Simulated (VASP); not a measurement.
# In3Se (P1) in VASP: notebook

The runs below take In3Se through single point, with PBEsol.

Everything below comes from runs of VASP 6.6.1. Logs are shortened: lines on timing, memory, paths and dates and some standing lists are left out, and cuts for length are marked.

**1. The cell of the first run**

The typed cell holds 4 atoms: a = 4.933 Å, b = 4.800 Å, c = 4.632 Å, α = 90.29°, β = 87.60°, γ = 88.30°.

**2. Single point, PBEsol**

Contents of INCAR:

```
SYSTEM = In3Se
  PREC = Accurate
  ENCUT = 520
  EDIFF = 1E-6
  ISMEAR = -1
  SIGMA = 0.1
  LREAL = .FALSE.
  LASPH = .TRUE.
  NELM = 80
  ALGO = Normal
  ISIF = 2
  LWAVE = .FALSE.
  LCHARG = .FALSE.
  GGA = PS
  NBANDS = 30
```

Contents of KPOINTS:

```
regular mesh
0
G
  3 4 4
  0 0 0
```

Contents of POSCAR:

```
In3Se
1.0
    4.9316500000      0.0724800000      0.1000000000
    0.0724800000      4.7990500000     -0.0125800000
    0.1000000000     -0.0125800000      4.6306800000
In Se
3 1
Direct
    0.9843864979      0.4765707840      0.4775797578
    0.4907600000      0.0066200000      0.5331100000
    0.4889200000      0.5261900000      0.9926200000
    0.0081200000      0.0073100000      0.9822400000
```

Potentials or basis: VASP PAW PBE potentials, release 64 (In_d, Se).

Run with:

```sh
cat potpaw_PBE.64/In_d/POTCAR potpaw_PBE.64/Se/POTCAR > POTCAR
mpirun -np 1 vasp_std > vasp.out
```

OUTCAR:

```text
SYSTEM = In3Se
   PREC = Accurate
   ENCUT = 520
   EDIFF = 1E-6
   ISMEAR = -1
   LREAL = .FALSE.
   LASPH = .TRUE.
   NELM = 80
   ISIF = 2
   GGA = PS

 ion  position               nearest neighbor table
   1  0.984  0.477  0.478-   4 3.20   4 3.26   3 3.30   2 3.33   3 3.35   2 3.37   3 3.39   2 3.47
                             3 3.53   2 3.63
   2  0.491  0.007  0.533-   4 3.10   3 3.15   3 3.27   1 3.33   4 3.36   1 3.37   3 3.40   1 3.47
                             3 3.54   1 3.63
   3  0.489  0.526  0.993-   2 3.15   4 3.26   2 3.27   1 3.30   1 3.35   1 3.39   2 3.40   1 3.53
                             2 3.54
   4  0.008  0.007  0.982-   2 3.10   1 3.20   1 3.26   3 3.26   2 3.36

  LATTYP: Found a triclinic cell.
 ALAT       =     6.6241330141
 B/A-ratio  =     0.6992276126
 C/A-ratio  =     0.7245648264
 COS(alpha) =     0.0050100899
 COS(beta)  =     0.0256469649
 COS(gamma) =     0.6680909001

  Lattice vectors:

 A1 = (   4.8316500000,   0.0850600000,  -4.5306800000)
 A2 = (  -0.1000000000,   0.0125800000,  -4.6306800000)
 A3 = (   0.0724800000,   4.7990500000,  -0.0125800000)

Analysis of symmetry for initial positions (statically):
=====================================================================
 Subroutine PRICEL returns:
 Original cell was already a primitive cell.

 Routine SETGRP: Setting up the symmetry group for a
 triclinic supercell.

 Subroutine GETGRP returns: Found  1 space group operations
 (whereof  1 operations were pure point group operations)
 out of a pool of  2 trial point group operations.

The static configuration has the point symmetry C_1 .

Analysis of symmetry for dynamics (positions and initial velocities):
=====================================================================
 Subroutine PRICEL returns:
 Original cell was already a primitive cell.

 Routine SETGRP: Setting up the symmetry group for a
 triclinic supercell.

 Subroutine GETGRP returns: Found  1 space group operations
 (whereof  1 operations were pure point group operations)
 out of a pool of  2 trial point group operations.

The dynamic configuration has the point symmetry C_1 .

 Subroutine INISYM returns: Found  1 space group operations
 (whereof  1 operations are pure point group operations),
 and found     1 'primitive' translations

[... 96 lines left out ...]
   ENCUT  =  520.0 eV  38.22 Ry    6.18 a.u.   9.17  8.92  8.61*2*pi/ulx,y,z
   NELM   =     80;   NELMIN=  2; NELMDL= -5     # of ELM steps
   EDIFF  = 0.1E-05   stopping-criterion for ELM
   LREAL  =      F    real-space projection
   EDIFFG = 0.1E-04   stopping-criterion for IOM
   NSW    =      0    number of steps for IOM
   IBRION =     -1    ionic relax: 0-MD 1-quasi-New 2-CG
   NFREE  =      0    steps in history (QN), initial steepest desc. (CG)
   ISIF   =      2    stress and relaxation
   ISYM   =      2    0-nonsym 1-usesym 2-fastsym
   POTIM  = 0.5000    time-step for ionic-motion
   TEBEG  =    0.0;   TEEND  =   0.0 temperature during run
   PSTRESS=    0.0 pullay stress
   NELECT =      45.0000    total number of electrons
   NUPDOWN=      -1.0000    fix difference up-down
   EMIN   =  10.00;   EMAX   =-10.00  energy-range for DOS
   EFERMI =   0.00;   METHOD = LEGACY
   ISMEAR =    -1;   SIGMA  =   0.10  broadening in eV -4-tet -1-fermi 0-gaus
   EFERMI_NEDOS =   21; number of points for ismear=-14 and -15
   IALGO  =     38    algorithm
   IMIX   =      4    mixing-type and parameters
     AMIX     =   0.40;   BMIX     =  1.00
     AMIX_MAG =   1.60;   BMIX_MAG =  1.00
  volume/ion in A,a.u.               =      27.38       184.77
  Fermi-wavevector in a.u.,A,eV,Ry     =   1.217059  2.299909 20.153402  1.481233
  Thomas-Fermi vector in A             =   2.352392
   LORBIT       =      0    0 simple, 1 ext, 2 COOP (PROOUT), +10 PAW based schemes
   GGA     = PS    functional components
   LHFCALC =     F    Hartree Fock is set to
   AEXX    =    0.0000 exact exchange contribution
   IVDW    =     0    specifies the selected vdW correction
   LEPSILON=     F    determine dielectric tensor
   LRPA    =     F    only Hartree local field effects (RPA)
 non-spin polarized calculation
  energy-cutoff  :      520.00
  volume of cell :      109.52
 maximum number of plane-waves:      2966
 NGX is ok and might be reduce to    40
   NGX = 19   NGY = 17   NGZ = 17

 number of electron      45.0000010 magnetization

 Free energy of the ion-electron system (eV)
  ---------------------------------------------------
  ext. energy  EPLUGINS =         0.00000000
  ---------------------------------------------------
  free energy    TOTEN  =       -13.12490008 eV

  energy without entropy =      -13.08561523  energy(sigma->0) =      -13.10525766

 E-fermi :   5.9732     XC(G=0):  -9.9440

 val. band max:        5.7663916839   @ k =  -0.0000  -0.0000   0.5000
 cond. band min:       5.9974490646   @ k =   0.3333   0.0000  -0.0000
 fundamental gap:      0.2310573807
 Fermi energy:         5.9732160399

 k-point     1 :       0.0000    0.0000    0.0000
  band No.  band energies     occupation
      1      -8.8452      2.00000
      2      -8.8043      2.00000
      3      -8.7828      2.00000
      4      -8.7485      2.00000
      5      -8.7128      2.00000
      6      -8.6168      2.00000
[... 781 lines left out ...]
     29      11.9916      0.00000
     30      12.3815      0.00000

 [... further k-points ...]

------------------------ aborting loop because EDIFF is reached ----------------------------------------

  FORCE on cell =-STRESS in cart. coord.  units (eV):
  Direction    XX          YY          ZZ          XY          YZ          ZX
  --------------------------------------------------------------------------------------
  -------------------------------------------------------------------------------------
  Total       -1.6077220     -1.1608773     -1.3155150     -0.0781980     -0.1304660     -0.2305008
  in kB      -23.5190479    -16.9822443    -19.2444085     -1.1439433     -1.9085616     -3.3719505
  external PRESSURE =     -19.9152335 kB  Pullay stress =       0.0000000 kB

 VOLUME and BASIS-vectors are now :
 -----------------------------------------------------------------------------
  energy-cutoff  :      520.00
  volume of cell :      109.52
      direct lattice vectors                 reciprocal lattice vectors
     4.931650000  0.072480000  0.100000000     0.202906119 -0.003075997 -0.004390134
     0.072480000  4.799050000 -0.012580000    -0.003075997  0.208422689  0.000632641
     0.100000000 -0.012580000  4.630680000    -0.004390134  0.000632641  0.216047529

 POSITION                                       TOTAL-FORCE (eV/Angst)
 -----------------------------------------------------------------------------------
      4.93695      2.35243      2.30396         0.036643      0.031110     -0.025194
      2.47405      0.06063      2.51765         0.012406      0.020687     -0.205382
      2.54858      2.54816      4.63878        -0.019930     -0.045525      0.240140
      0.13880      0.02331      4.54916        -0.029120     -0.006271     -0.009565
 -----------------------------------------------------------------------------------
    total drift:                               -0.000087     -0.000059      0.000853

  FREE ENERGIE OF THE ION-ELECTRON SYSTEM (eV)
  ---------------------------------------------------
  free  energy   TOTEN  =       -13.1249000783 eV

  energy  without entropy=      -13.0856152334  energy(sigma->0) =      -13.10525766
```

stdout:

```text
POSCAR found type information on POSCAR InSe
 POSCAR found :  2 types and       4 ions
 scaLAPACK will be used
 -----------------------------------------------------------------------------
|                                                                             |
|                                                                             |
|     You enforced a specific xc type in the INCAR file but a different       |
|     I HOPE YOU KNOW WHAT YOU ARE DOING!                                     |
|                                                                             |
 -----------------------------------------------------------------------------

 LDA part: xc-table for (Slater+PW92), standard interpolation
 POSCAR, INCAR and KPOINTS ok, starting setup
 FFT: planning ... GRIDC
 FFT: planning ... GRID_SOFT
 FFT: planning ... GRID
 WAVECAR not read
 entering main loop
```

It took 35 s on 1 thread of Intel Xeon 6975P-C (Granite Rapids), shared host; peak memory 0.24 GiB.

What came out:

| Quantity | Value |
| --- | --- |
| Free energy | -13.1249 eV |
| Pressure | -2.0 GPa |
| Largest force | 0.245 eV/Å |

Forces in eV/Å, atoms in the order of the input:
```
In   0.037  0.031 -0.025
In   0.012  0.021 -0.205
In  -0.020 -0.046  0.240
Se  -0.029 -0.006 -0.010
```

Caveat: the k points lie up to 0.43 Å⁻¹ apart; the PAW data sets were made with another functional, which shifts forces and pressure a little; spin-orbit coupling is left out, which moves the levels of the heavy elements.

**3. Single point, PBEsol**

Contents of INCAR:

```
PREC = Accurate
ENCUT = 520
EDIFF = 1E-7
ISMEAR = -1
SIGMA = 0.1
LREAL = F
LASPH = T
NELM = 80
ALGO = Normal
ISIF = 2
LWAVE = F
LCHARG = T
GGA = PS
LELF = T
LVHAR = T
NBANDS = 30
```

Contents of KPOINTS:

```
Automatic mesh
0
Gamma
  3 4 4
```

POSCAR, as its differences from that of step 2:

```diff
@@ -8,3 +8,3 @@
 Direct
-    0.9843864979      0.4765707840      0.4775797578
+    0.9778935021      0.4766692160      0.4777202422
     0.4907600000      0.0066200000      0.5331100000
```

Potentials or basis: VASP PAW PBE potentials, release 64 (In_d, Se).

Run with:

```sh
cat potpaw_PBE.64/In_d/POTCAR potpaw_PBE.64/Se/POTCAR > POTCAR
mpirun -np 1 vasp_std > vasp.out
```

It took 44 s on 1 thread of Intel Xeon 6975P-C (Granite Rapids), shared host; peak memory 0.25 GiB.

Results (log left out):

```yaml
Free_energy: -13.1226 eV
Pressure: -2.0 GPa
Largest_force: 0.262 eV/Å
```

Forces on the atoms (eV/Å):
```
In   0.106  0.027 -0.032
In  -0.023  0.026 -0.205
In  -0.061 -0.046  0.251
Se  -0.022 -0.008 -0.015
```

Stress tensor (GPa, compression positive):
```
-2.38 -0.11 -0.33
-0.11 -1.67 -0.19
-0.33 -0.19 -1.92
```

Levels at points of the mesh, in eV from the Fermi level:
```tsv
k point	band 20	band 21	band 22	band 23	band 24	band 25
(0.00, 0.00, 0.00)	-3.22	-2.37	-1.92	0.78	1.06	1.44
(0.00, 0.50, 0.00)	-2.33	-1.87	-0.98	-0.32	0.17	1.22
(0.00, 0.00, 0.50)	-2.47	-1.79	-1.21	-0.18	0.02	1.11
(0.00, 0.50, 0.50)	-2.25	-1.36	-1.02	-0.74	0.83	1.43
```

Caveat: the k points lie up to 0.43 Å⁻¹ apart; the PAW data sets were made with another functional, which shifts forces and pressure a little; spin-orbit coupling is left out, which moves the levels of the heavy elements.

**4. Single point, PBEsol**

This run uses another cell than the first one, of 27.52 Å³/atom, 1.005 times its volume.

Contents of INCAR:

```
SYSTEM = In3Se
ALGO = Normal
EDIFF = 1E-6
ENCUT = 520
GGA = PS
ISIF = 2
ISMEAR = -1
LASPH = .True.
LCHARG = .False.
LREAL = .False.
LWAVE = .False.
NBANDS = 30
NELM = 100
PREC = Accurate
SIGMA = 0.1
```

Contents of KPOINTS:

```
k-points
0
Gamma
  3 4 4
  0 0 0
```

Contents of POSCAR:

```
In3Se
1.0
    4.9398557556      0.0726005992      0.1001663897
    0.0726005992      4.8070351229     -0.0126009318
    0.1001663897     -0.0126009318      4.6383849726
In Se
3 1
Direct
    0.9811400000      0.4766200000      0.4776500000
    0.4907600000      0.0066200000      0.5331100000
    0.4889200000      0.5261900000      0.9926200000
    0.0081200000      0.0073100000      0.9822400000
```

Run with:

```sh
cat potpaw_PBE.64/In_d/POTCAR potpaw_PBE.64/Se/POTCAR > POTCAR
mpirun -np 1 vasp_std > vasp.out
```

Wall time 33 s (1 thread of Intel Xeon 6975P-C (Granite Rapids), shared host); peak memory 0.24 GiB.

The run converged. Its results:

```yaml
Free_energy: -13.1171 eV
Pressure: -2.2 GPa
Largest_force: 0.249 eV/Å
```

Forces in eV/Å, atoms in the order of the input:
```
In   0.071  0.026 -0.028
In  -0.007  0.023 -0.198
In  -0.041 -0.044  0.241
Se  -0.022 -0.005 -0.015
```

Stress tensor (GPa, compression positive):
```
-2.52 -0.11 -0.32
-0.11 -1.86 -0.18
-0.32 -0.18 -2.08
```

Levels at points of the mesh, in eV from the Fermi level:
| k point | band 18 | band 19 | band 20 | band 21 | band 22 | band 23 | band 24 | band 25 | band 26 | band 27 |
| --- | --- | --- | --- | --- | --- | --- | --- | --- | --- | --- |
| (0.00, 0.00, 0.00) | -3.70 | -3.41 | -3.21 | -2.37 | -1.93 | 0.77 | 1.06 | 1.43 | 3.85 | 4.16 |
| (0.00, 0.50, 0.00) | -5.08 | -2.79 | -2.32 | -1.88 | -0.96 | -0.34 | 0.17 | 1.21 | 3.43 | 3.73 |
| (0.00, 0.00, 0.50) | -5.14 | -2.76 | -2.46 | -1.81 | -1.19 | -0.19 | 0.03 | 1.11 | 3.18 | 3.61 |
| (0.00, 0.50, 0.50) | -5.92 | -5.52 | -2.24 | -1.36 | -1.03 | -0.75 | 0.83 | 1.43 | 1.61 | 2.01 |

Caveat: the k points lie up to 0.42 Å⁻¹ apart; the PAW data sets were made with another functional, which shifts forces and pressure a little; spin-orbit coupling is left out, which moves the levels of the heavy elements.
